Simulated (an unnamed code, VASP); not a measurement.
# Ge2SbO3 in VASP and in the unnamed code

```
CELL_PARAMETERS angstrom
5.09118 0.00000 0.00000
0.00000 5.09118 0.00000
0.00000 0.00000 4.11773
ATOMIC_POSITIONS crystal
Ge 0.00000 0.00000 0.50000
Ge 0.50000 0.50000 0.50000
Sb 0.00000 0.00000 0.00000
O 0.50000 0.50000 0.00000
O 0.00000 0.50000 0.50000
O 0.50000 0.00000 0.50000
```

Alike in both runs: task relaxation of cell and atoms; functional PBE; k mesh 4 × 4 × 4; occupations gaussian, width 0.1 eV; no spin polarisation.

|  | VASP | unnamed code |
| --- | --- | --- |
| version | VASP 6.6.1 | unnamed code |
| potentials or method | VASP PAW PBE potentials, release 64 (Ge_d, Sb, O) | scalar-relativistic, plane waves, PAW |
| plane-wave cutoff (eV) | 600 | 420 |
| valence electrons in the cell | 51 | 61 |

```tsv
	VASP	unnamed code	unnamed code less VASP
gap on the k mesh at the Fermi level, each at its own relaxed structure (eV)	none	none	-
relaxed volume (Å³/atom)	15.76	16.00	+0.235
relaxed length of the cell vector where the two differ most in proportion (Å)	5.387	5.494	+0.1077
```

A gap of «none» marks a metal or a gap that the smearing closes. VASP's potentials hold 51 valence electrons a cell and the unnamed code's 61, so a difference there can come from the potentials and not from the codes.

The k mesh is coarse, so the values compare programs but aren't converged. Neither program's run includes spin-orbit coupling.

Run times:

|  | VASP | unnamed code |
| --- | --- | --- |
| wall time | not given | 62 s |
| run on | 1 core | 1 thread |
| processor | AMD EPYC 9R45 (Zen 5) | Intel Xeon 6975P-C (Granite Rapids) |
| launch command | `mpirun -np 1 vasp_std > vasp.out` | `dft run input.yaml --threads 1 --pin off --max-ram 2560MiB --backend cpu --events-out ev --progress --plain --runs-dir out` |

Each run was timed once on a host shared with other jobs, which can slow it. The unnamed code's time covers its whole relaxation, of 15 steps. The unnamed code was a development build. These times show the scale of the cost.
